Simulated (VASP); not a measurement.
Wanted: the native input for a VASP 6.6.1 run.

- Task: relaxation of cell and atoms
- Functional: PBEsol
- Potentials or basis: VASP PAW PBE potentials, release 64 (Sb)
- Cutoff: 500 eV
- k mesh: 6 × 6 × 2
- Occupations: gaussian, width 0.1 eV
- Spin: no spin polarisation
- Dipole correction: no
- Further INCAR settings: ALGO = Normal; EDIFF = 1e-07; IBRION = 2; EDIFFG = -0.04; NSW = 90; ISIF = 3

The structure of Sb lies in POSCAR:

```
Sb
1.0
    3.7952721063      0.0000000000      0.0000000000
   -1.8976360531      3.2868020583      0.0000000000
    0.0000000000      0.0000000000     10.3367167122
Sb
4
Direct
    0.0000000000      0.0000000000      0.2500000000
    0.0000000000      0.0000000000      0.7500000000
    0.3333333333      0.6666666667      0.7500000000
    0.6666666667      0.3333333333      0.2500000000
```

This isn't the form of Sb at room conditions, which is rhombohedral.

The input as run:

INCAR

```
PREC = Accurate
ENCUT = 500
EDIFF = 1E-7
ISMEAR = 0
SIGMA = 0.1
LREAL = F
LASPH = T
NELM = 120
ALGO = Normal
ISIF = 3
LWAVE = F
LCHARG = F
GGA = PS
IBRION = 2
NSW = 90
EDIFFG = -0.04
GGA_COMPAT = F
NELMIN = 4
```

KPOINTS

```
regular mesh
0
Gamma
  6 6 2
```

Potentials or basis: VASP PAW PBE potentials, release 64 (Sb).

The run is started by

```console
$ cat potpaw_PBE.64/Sb/POTCAR > POTCAR
$ mpirun -np 1 vasp_std > vasp.out
```

It gave:

* Relaxed volume: 34.26 Å³/atom
* Relaxed cell: a = 4.999 Å, b = 4.999 Å, c = 6.330 Å, α = 90.00°, β = 90.00°, γ = 120.00°
* Space group after relaxing (to 0.1 Å): P6_3/mmc (No. 194)
* Energy gained by relaxing: 4865.3 meV/atom
* Ionic steps: 25
* Pressure after relaxing: 0.1 GPa
* Band gap on the k mesh: zero (bands 10 and 11 overlap by 0.45 eV)

Caveat: a cell axis changed by over 15 % at a fixed basis, so the end point is rough; the PAW data sets were made with another functional, which shifts forces and pressure a little; spin-orbit coupling is left out, which moves the levels of the heavy elements.

Run time: 13 min on 1 thread of AMD EPYC 7R13 (shared host), peak memory 0.25 GiB.
